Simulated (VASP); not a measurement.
# ZrAg4Se3 (P3m1) in VASP: relaxation of cell and atoms with PBE

Aim: the relaxation of cell and atoms of ZrAg4Se3 with PBE.

Program: VASP 6.6.1. These are calculated values, not measurements. Logs are shortened: lines on timing, memory, paths and dates and some standing lists are left out, and cuts for length are marked.

## Step 1: The cell of the first run

It takes space group P3m1 (No. 156, trigonal). The conventional cell has a = 4.421 Å, b = 4.421 Å, c = 10.829 Å, α = 90.00°, β = 90.00°, γ = 120.00°. Zr (site symmetry 3m) has 4 Se at 2.71 Å and 6 Ag at 3.13 Å within 3.6 Å. Ag (site symmetry 3m) has 4 Se at 2.71 Å and 6 Ag at 3.13 Å within 3.6 Å. Within 3.6 Å of Ag (site symmetry 3m) lie 4 Se at 2.71 Å and 3 Ag at 3.13 Å. Within 3.6 Å of Ag (site symmetry 3m) lie 4 Se at 2.71 Å and 3 Ag at 3.13 Å and 3 Zr at 3.13 Å. Within 3.6 Å of Ag (site symmetry 3m) lie 4 Se at 2.71 Å and 3 Zr at 3.13 Å. Within 3.6 Å of Se (site symmetry 3m) lie 4 Ag at 2.71 Å and 1 Zr at 2.71 Å. Within 3.6 Å of Se (site symmetry 3m) lie 7 Ag at 2.71 Å. Se (site symmetry 3m) has 3 Zr at 2.71 Å and 5 Ag at 2.71 Å within 3.6 Å.

## Step 2: Relaxation of cell and atoms, PBE (atoms taken out)

File INCAR:

```
SYSTEM = ZrAg4Se3
PREC     = Accurate       ! precision mode
ENCUT    = 500            ! plane-wave cutoff, eV
EDIFF    = 1E-7           ! SCF threshold, eV
ISMEAR   = 0              ! smearing method
SIGMA    = 0.15           ! smearing width, eV
LREAL    = .FALSE.        ! projectors in reciprocal space
LASPH    = .TRUE.         ! aspherical terms in the spheres
NELM     = 120            ! most SCF steps
ALGO     = Normal         ! electronic algorithm
ISIF     = 3              ! what is computed and relaxed
LWAVE    = .FALSE.        ! write WAVECAR
LCHARG   = .FALSE.        ! write CHGCAR
GGA      = PE             ! functional
IBRION   = 2              ! ionic algorithm
NSW      = 36             ! ionic steps
EDIFFG   = -0.08          ! ionic threshold
GGA_COMPAT= .FALSE.      
NELMIN   = 4
```

File KPOINTS:

```
Automatic mesh
0
G
  3 3 1
  0 0 0
```

File POSCAR:

```
ZrAg4Se3
1.0
    4.4209825400      0.0000000000      0.0000000000
   -2.2104912700      3.8286831900      0.0000000000
    0.0000000000      0.0000000000     10.8291513900
Zr Ag Se
1 4 3
Direct
    0.0000000000      0.0000000000      0.2500000000
    0.6666666700      0.3333333300      0.5833333300
    0.0000000000      0.0000000000      0.7500000000
    0.3333333300      0.6666666700      0.4166666700
    0.6666666700      0.3333333300      0.0833333300
    0.0000000000      0.0000000000      0.0000000000
    0.3333333300      0.6666666700      0.6666666700
    0.6666666700      0.3333333300      0.3333333300
```

Potentials or basis: VASP PAW PBE potentials, release 64 (Zr_sv, Ag, Se).

Started as:

```bash
cat potpaw_PBE.64/Zr_sv/POTCAR potpaw_PBE.64/Ag/POTCAR potpaw_PBE.64/Se/POTCAR > POTCAR
mpirun -np 1 vasp_std > vasp.out
```

OUTCAR:

```text
SYSTEM = ZrAg4Se3
   PREC = Accurate
   ENCUT = 500
   EDIFF = 1E-7
   ISMEAR = 0
   LREAL = .FALSE.
   LASPH = .TRUE.
   NELM = 120
   ISIF = 3
   GGA = PE
   IBRION = 2
   NSW = 36
   EDIFFG = -0.08
   NELMIN = 4

 ion  position               nearest neighbor table
   1  0.000  0.000  0.250-   8 2.71   8 2.71   8 2.71   6 2.71   5 3.13   4 3.13   5 3.13   4 3.13
                             4 3.13   5 3.13
   2  0.667  0.333  0.583-   7 2.71   7 2.71   8 2.71   7 2.71   4 3.13   4 3.13   3 3.13   4 3.13
                             3 3.13   3 3.13
   3  0.000  0.000  0.750-   7 2.71   7 2.71   7 2.71   6 2.71   2 3.13   2 3.13   2 3.13
   4  0.333  0.667  0.417-   8 2.71   8 2.71   7 2.71   8 2.71   2 3.13   2 3.13   1 3.13   2 3.13
                             1 3.13   1 3.13
   5  0.667  0.333  0.083-   6 2.71   6 2.71   6 2.71   8 2.71   1 3.13   1 3.13   1 3.13
   6  0.000  0.000  0.000-   5 2.71   5 2.71   5 2.71   1 2.71   3 2.71
   7  0.333  0.667  0.667-   3 2.71   3 2.71   2 2.71   3 2.71   2 2.71   4 2.71   2 2.71
   8  0.667  0.333  0.333-   1 2.71   1 2.71   4 2.71   1 2.71   4 2.71   2 2.71   5 2.71   4 2.71

  LATTYP: Found a hexagonal cell.
 ALAT       =     4.4209825400
 C/A-ratio  =     2.4494897440

  Lattice vectors:

 A1 = (   4.4209825400,   0.0000000000,   0.0000000000)
 A2 = (  -2.2104912700,   3.8286831900,   0.0000000000)
 A3 = (   0.0000000000,   0.0000000000,  10.8291513900)

Analysis of symmetry for initial positions (statically):
=====================================================================
 Subroutine PRICEL returns:
 Original cell was already a primitive cell.

 Routine SETGRP: Setting up the symmetry group for a
 hexagonal supercell.

 Subroutine GETGRP returns: Found  6 space group operations
 (whereof  6 operations were pure point group operations)
 out of a pool of 24 trial point group operations.

The static configuration has the point symmetry C_3v.

Analysis of symmetry for dynamics (positions and initial velocities):
=====================================================================
 Subroutine PRICEL returns:
 Original cell was already a primitive cell.

 Routine SETGRP: Setting up the symmetry group for a
 hexagonal supercell.

 Subroutine GETGRP returns: Found  6 space group operations
 (whereof  6 operations were pure point group operations)
 out of a pool of 24 trial point group operations.

The dynamic configuration has the point symmetry C_3v.

 Subroutine INISYM returns: Found  6 space group operations
 (whereof  6 operations are pure point group operations),
 and found     1 'primitive' translations

----------------------------------------------------------------------------------------

[... 67 lines left out ...]
   dimension x,y,z NGX =    32 NGY =   32 NGZ =   80
   dimension x,y,z NGXF=    64 NGYF=   64 NGZF=  160
   ions per type =               1   4   3
   NGX,Y,Z   is equivalent  to a cutoff of  12.03, 12.03, 12.28 a.u.
   NGXF,Y,Z  is equivalent  to a cutoff of  24.07, 24.07, 24.56 a.u.
 SYSTEM =  ZrAg4Se3
   PREC   = accura    normal or accurate (medium, high low for compatibility)
   ISTART =      0    job   : 0-new  1-cont  2-samecut
   ICHARG =      2    charge: 1-file 2-atom 10-const
   ISPIN  =      1    spin polarized calculation?
   LNONCOLLINEAR =      F non collinear calculations
   LSORBIT =      F    spin-orbit coupling
   LASPH  =      T    aspherical Exc in radial PAW
   ENCUT  =  500.0 eV  36.75 Ry    6.06 a.u.   8.06  8.06 19.74*2*pi/ulx,y,z
   NELM   =    120;   NELMIN=  4; NELMDL= -5     # of ELM steps
   EDIFF  = 0.1E-06   stopping-criterion for ELM
   LREAL  =      F    real-space projection
   EDIFFG = -.8E-01   stopping-criterion for IOM
   NSW    =     36    number of steps for IOM
   IBRION =      2    ionic relax: 0-MD 1-quasi-New 2-CG
   NFREE  =      1    steps in history (QN), initial steepest desc. (CG)
   ISIF   =      3    stress and relaxation
   ISYM   =      2    0-nonsym 1-usesym 2-fastsym
   POTIM  = 0.5000    time-step for ionic-motion
   TEBEG  =    0.0;   TEEND  =   0.0 temperature during run
   PSTRESS=    0.0 pullay stress
   NELECT =      74.0000    total number of electrons
   NUPDOWN=      -1.0000    fix difference up-down
   EMIN   =  10.00;   EMAX   =-10.00  energy-range for DOS
   EFERMI =   0.00;   METHOD = LEGACY
   ISMEAR =     0;   SIGMA  =   0.15  broadening in eV -4-tet -1-fermi 0-gaus
   EFERMI_NEDOS =   21; number of points for ismear=-14 and -15
   IALGO  =     38    algorithm
   IMIX   =      4    mixing-type and parameters
     AMIX     =   0.40;   BMIX     =  1.00
     AMIX_MAG =   1.60;   BMIX_MAG =  1.00
  volume/ion in A,a.u.               =      22.91       154.62
  Fermi-wavevector in a.u.,A,eV,Ry     =   1.209942  2.286459 19.918377  1.463959
  Thomas-Fermi vector in A             =   2.345504
   LORBIT       =      0    0 simple, 1 ext, 2 COOP (PROOUT), +10 PAW based schemes
   GGA     = PE    functional components
   LHFCALC =     F    Hartree Fock is set to
   AEXX    =    0.0000 exact exchange contribution
   IVDW    =     0    specifies the selected vdW correction
   LEPSILON=     F    determine dielectric tensor
   LRPA    =     F    only Hartree local field effects (RPA)
 conjugate gradient relaxation of ions
 non-spin polarized calculation
 Gauss-broadening in eV      SIGMA  =   0.15
  energy-cutoff  :      500.00
  volume of cell :      183.30
 maximum number of plane-waves:      4674
   NGX = 17   NGY = 17   NGZ = 39

--------------------------------------- Ionic step        1  -------------------------------------------

 number of electron      74.0000006 magnetization

 Free energy of the ion-electron system (eV)
  ---------------------------------------------------
  ext. energy  EPLUGINS =         0.00000000
  ---------------------------------------------------
  free energy    TOTEN  =       -31.20076102 eV

  energy without entropy =      -31.18885876  energy(sigma->0) =      -31.19480989

 E-fermi :   5.8227     XC(G=0): -10.0522

 val. band max:        5.6012351465   @ k =   0.3333   0.0000   0.0000
 cond. band min:       5.9463712178   @ k =   0.0000   0.0000   0.0000
 fundamental gap:      0.3451360713
 Fermi energy:         5.8226581923
[... 409 lines left out ...]
     43       8.2188      0.00000
     44       8.4391      0.00000

[... ionic steps 4 to 16 ...]

--------------------------------------- Ionic step       17  -------------------------------------------

 number of electron      73.9999994 magnetization

------------------------ aborting loop because EDIFF is reached ----------------------------------------
[... 79 lines left out ...]
--------------------------------------- Ionic step       19  -------------------------------------------

 number of electron      74.0000000 magnetization

 Free energy of the ion-electron system (eV)
  ---------------------------------------------------
  ext. energy  EPLUGINS =         0.00000000
  ---------------------------------------------------
  free energy    TOTEN  =       -31.59564768 eV

  energy without entropy =      -31.56441863  energy(sigma->0) =      -31.58003316

 E-fermi :   5.4422     XC(G=0):  -9.8728

 val. band max:        5.4412921186   @ k =   0.0000   0.0000   0.0000
 cond. band min:       6.1959699515   @ k =   0.3333   0.0000   0.0000
 fundamental gap:      0.7546778329
 Fermi energy:         5.4422452831
[... 174 lines left out ...]
  FREE ENERGIE OF THE ION-ELECTRON SYSTEM (eV)
  ---------------------------------------------------
  free  energy   TOTEN  =       -31.5956476826 eV

  energy  without entropy=      -31.5644186287  energy(sigma->0) =      -31.58003316

 reached required accuracy - stopping structural energy minimisation
```

OSZICAR:

```text
N       E                     dE             d eps       ncg     rms          rms(c)
DAV:   1     0.522831208346E+03    0.52283E+03   -0.35771E+04   264   0.153E+03
DAV:   2     0.193370007516E+01   -0.52090E+03   -0.50872E+03   284   0.353E+02
DAV:   3    -0.317221813216E+02   -0.33656E+02   -0.33211E+02   368   0.768E+01
[... 213 lines left out ...]
DAV:   5    -0.315956339081E+02    0.12802E-04   -0.24114E-04   384   0.670E-02    0.414E-02
DAV:   6    -0.315956417167E+02   -0.78086E-05   -0.32230E-05   344   0.305E-02    0.237E-02
DAV:   7    -0.315956475957E+02   -0.58791E-05   -0.11687E-05   336   0.158E-02    0.419E-03
DAV:   8    -0.315956475952E+02    0.56934E-09   -0.13709E-06   336   0.495E-03    0.220E-03
DAV:   9    -0.315956476826E+02   -0.87427E-07   -0.18304E-07   184   0.232E-03
  19 F= -.31595648E+02 E0= -.31580033E+02  d E =-.184601E-02
```

CONTCAR:

```text
ZrAg4Se3
   1.00000000000000
     4.5598014050441478    0.0000000000000000   -0.0000000000000000
    -2.2799007025220739    3.9489038537134400    0.0000000000000000
     0.0000000000000000   -0.0000000000000001   10.6172381724552878
  Zr              Ag              Se
     1     4     3
Direct
     0.0000000000000000    0.0000000000000000    0.2465501002848243
     0.6666666699999979    0.3333333300000021    0.5947366772406680
     0.0000000000000000    0.0000000000000000    0.7471784042260567
     0.3333333300000021    0.6666666699999979    0.4339951831475271
     0.6666666699999979    0.3333333300000021    0.0587001468257465
     0.0000000000000000    0.0000000000000000    0.0055392338688853
     0.3333333300000021    0.6666666699999979    0.6831634570251945
     0.6666666699999979    0.3333333300000021    0.3134701273810994

  0.00000000E+00  0.00000000E+00  0.00000000E+00
  0.00000000E+00  0.00000000E+00  0.00000000E+00
  0.00000000E+00  0.00000000E+00  0.00000000E+00
  0.00000000E+00  0.00000000E+00  0.00000000E+00
  0.00000000E+00  0.00000000E+00  0.00000000E+00
  0.00000000E+00  0.00000000E+00  0.00000000E+00
  0.00000000E+00  0.00000000E+00  0.00000000E+00
  0.00000000E+00  0.00000000E+00  0.00000000E+00
```

Run time: 11 min. Hardware: 1 thread of Intel Xeon 8481C, shared host; peak memory 0.29 GiB.

Results:

```
Free energy                           : -31.5956 eV
Relaxed volume                        : 23.90 Å³/atom
Relaxed cell                          : a = 4.560 Å, b = 4.560 Å, c = 10.617 Å, α = 90.00°, β = 90.00°, γ = 120.00°
Space group after relaxing (to 0.1 Å) : P3m1 (No. 156)
Energy gained by relaxing             : 49.4 meV/atom
Ionic steps                           : 19
Pressure after relaxing               : 0.2 GPa
Largest force after relaxing          : 0.077 eV/Å
Band gap on the k mesh                : 0.15 eV (least direct gap 0.37 eV)
```

Forces on the atoms (eV/Å):
```
Zr   0.000  0.000 -0.012
Ag   0.000  0.000 -0.028
Ag   0.000  0.000 -0.071
Ag   0.000  0.000  0.068
Ag   0.000  0.000 -0.014
Se   0.000  0.000  0.027
Se   0.000  0.000 -0.047
Se   0.000  0.000  0.077
```

Step by step:
```csv
step,energy change (eV),largest force (eV/Å),pressure (GPa),volume (Å³)
1,0.0000,0.8941,2.81,183.30
2,-0.2204,0.8143,-0.62,194.16
3,-0.2280,0.8001,-1.25,196.77
4,-0.2964,0.4977,-0.09,194.35
5,-0.2995,0.6559,0.25,193.72
6,-0.3470,0.3668,0.26,193.46
7,-0.3538,0.3379,0.31,193.32
8,-0.3660,0.2091,-0.21,194.87
9,-0.3691,0.1191,-0.64,196.20
10,-0.3770,0.1388,-0.34,195.13
11,-0.3795,0.3050,-0.03,194.11
12,-0.3849,0.2003,0.07,193.24
13,-0.3876,0.1084,0.25,191.95
14,-0.3910,0.0955,-0.05,192.50
15,-0.3914,0.0992,-0.19,192.76
16,-0.3930,0.0875,0.02,192.06
17,-0.3930,0.0857,0.00,192.11
18,-0.3941,0.0816,0.04,191.88
19,-0.3949,0.0766,0.16,191.18
```

Final structure:
```
Zr Ag Se
1.0
     4.55980    0.00000    0.00000
    -2.27990    3.94890    0.00000
     0.00000    0.00000   10.61724
Zr Ag Se
1 4 3
Direct
  0.00000 0.00000 0.24655
  0.66667 0.33333 0.59474
  0.00000 0.00000 0.74718
  0.33333 0.66667 0.43400
  0.66667 0.33333 0.05870
  0.00000 0.00000 0.00554
  0.33333 0.66667 0.68316
  0.66667 0.33333 0.31347
```

Caveat: the k points lie up to 0.59 Å⁻¹ apart in the final cell; the cell differs from its parent crystal (atoms taken out); the relaxation stopped at a loose force limit of 0.08 eV/Å, so its end isn't a converged minimum. A k mesh can miss the band edges.

The gap in the log of VASP goes by the Fermi energy; the results here count the filled bands.